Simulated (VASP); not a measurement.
Set up this calculation in VASP 6.6.1, as the native input.

- Task: single point
- Functional: PBE
- Potentials or basis: VASP PAW PBE potentials, release 64 (Nd_3, Y_sv, Cl), 4f in core
- Cutoff: 500 eV
- k mesh: 12 × 12 × 4
- Occupations: gaussian, width 0.1 eV
- Spin: no spin polarisation
- Dipole correction: no
- Further INCAR settings: ALGO = Normal; EDIFF = 1e-06; NBANDS = 34

The structure of Nd2Y2Cl lies in POSCAR:

```
Nd2Y2Cl
1.0
    3.6263582833      0.0000000000      0.0000000000
   -1.8131791416      3.1405183965      0.0000000000
    0.0000000000      0.0000000000     12.8475038683
Nd Y Cl
2 2 1
Direct
    0.3333333333      0.6666666667      0.8271519145
    0.6666666667      0.3333333333      0.1728480855
    0.3333333333      0.6666666667      0.3914592249
    0.6666666667      0.3333333333      0.6085407751
    0.0000000000      0.0000000000      0.0000000000
```

One way to write it, as run:

INCAR

```
SYSTEM = Nd2Y2Cl
ALGO = Normal
EDIFF = 1E-6
ENCUT = 500
GGA = PE
GGA_COMPAT = .False.
ISIF = 2
ISMEAR = 0
LASPH = .True.
LCHARG = .True.
LELF = .True.
LMAXMIX = 6
LREAL = .False.
LVHAR = .True.
LWAVE = .False.
NBANDS = 34
NELM = 200
PREC = Accurate
SIGMA = 0.1
```

KPOINTS

```
k-points
0
Gamma
  12 12 4
  0 0 0
```

Potentials or basis: VASP PAW PBE potentials, release 64 (Nd_3, Y_sv, Cl), 4f in core.

Launch:

```bash
$ cat potpaw_PBE.64/Nd_3/POTCAR potpaw_PBE.64/Y_sv/POTCAR potpaw_PBE.64/Cl/POTCAR > POTCAR
$ mpirun -np 1 vasp_std > vasp.out
```

Results of the run:

```json
{
  "Pressure": "2.7 GPa",
  "Largest force": "0.021 eV/Å",
  "Band gap on the k mesh": "zero (an odd number of electrons rules out a gap without spin polarisation)"
}
```

Caveat: spin-orbit coupling is left out, which moves the levels of the heavy elements; the 4f electrons are frozen in the core, so they carry no moment and show no levels; an odd number of electrons without spin polarisation forces a metal; a magnetic or distorted state may lie lower; the run has no spin polarisation.

Run time: 12 min on 1 thread of AMD EPYC 7571, on a shared host, peak memory 0.45 GiB.
